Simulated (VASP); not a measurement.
## ZnSe (ZnSe (110), 2 layers): relaxation of the atoms with PBE

ZnSe (ZnSe (110), 2 layers), a slab with vacuum:

```
Zn Se
1.0
     4.05363    0.00000    0.00000
     0.00000    5.73270    0.00000
     0.00000    0.00000   18.02680
Zn Se
2 2
Direct
  0.00000 0.83828 0.48212
  0.50000 0.33828 0.51788
  0.50000 0.66172 0.43382
  0.00000 0.16172 0.56618
```

* Program: VASP 6.6.1
* Task: relaxation of the atoms
* Functional: PBE
* Potentials or basis: VASP PAW PBE potentials, release 64 (Zn, Se)
* Cutoff: 450 eV
* k mesh: 6 × 5 × 1
* Occupations: fermi-dirac, width 0.02 eV
* Spin: no spin polarisation
* Dipole correction: yes
* Further INCAR settings: ALGO = Normal; EDIFF = 1e-07; NELMDL = -8; IBRION = 2; EDIFFG = -0.01; NSW = 32

| Property | Result |
| --- | --- |
| Energy gained by relaxing | 0.1 meV/atom |
| Ionic steps | 3 |
| Largest force after relaxing | 0.009 eV/Å |
| Band gap on the k mesh | 2.39 eV, direct |

Forces on the atoms (eV/Å):
```
Zn   0.000  0.005  0.008
Zn   0.000  0.005 -0.008
Se   0.000 -0.005  0.001
Se   0.000 -0.005 -0.001
```

Step by step:
```csv
step,energy change (eV),largest force (eV/Å),pressure (GPa)
1,0.0000,0.0396,-0.15
2,-0.0001,0.0292,-0.16
3,-0.0003,0.0091,-0.19
```

Final structure:
```cif
data_structure
_symmetry_space_group_name_H-M 'P 1'
_symmetry_Int_Tables_number 1
_cell_length_a 4.0536
_cell_length_b 5.7327
_cell_length_c 18.0268
_cell_angle_alpha 90.000
_cell_angle_beta 90.000
_cell_angle_gamma 90.000
_cell_volume 418.91
loop_
_atom_site_label
_atom_site_type_symbol
_atom_site_fract_x
_atom_site_fract_y
_atom_site_fract_z
_atom_site_occupancy
Zn1 Zn 0.00000 0.83821 0.48221 1
Zn2 Zn 0.50000 0.33821 0.51779 1
Se1 Se 0.50000 0.66179 0.43340 1
Se2 Se 0.00000 0.16179 0.56660 1
```

Levels at points of the mesh, in eV from the valence-band top:
```tsv
k point	band 14	band 15	band 16	band 17	band 18	band 19	band 20	band 21	band 22
(0.00, 0.00, 0.00)	-2.51	-1.35	-1.20	-0.81	0.00	2.39	3.18	3.71	5.50
(0.50, 0.00, 0.00)	-3.91	-1.74	-1.74	-0.89	-0.89	3.48	3.48	4.32	4.32
```

Run time: 7.2 min on 1 thread of Intel Xeon 8259CL, on a shared host, peak memory 0.44 GiB.
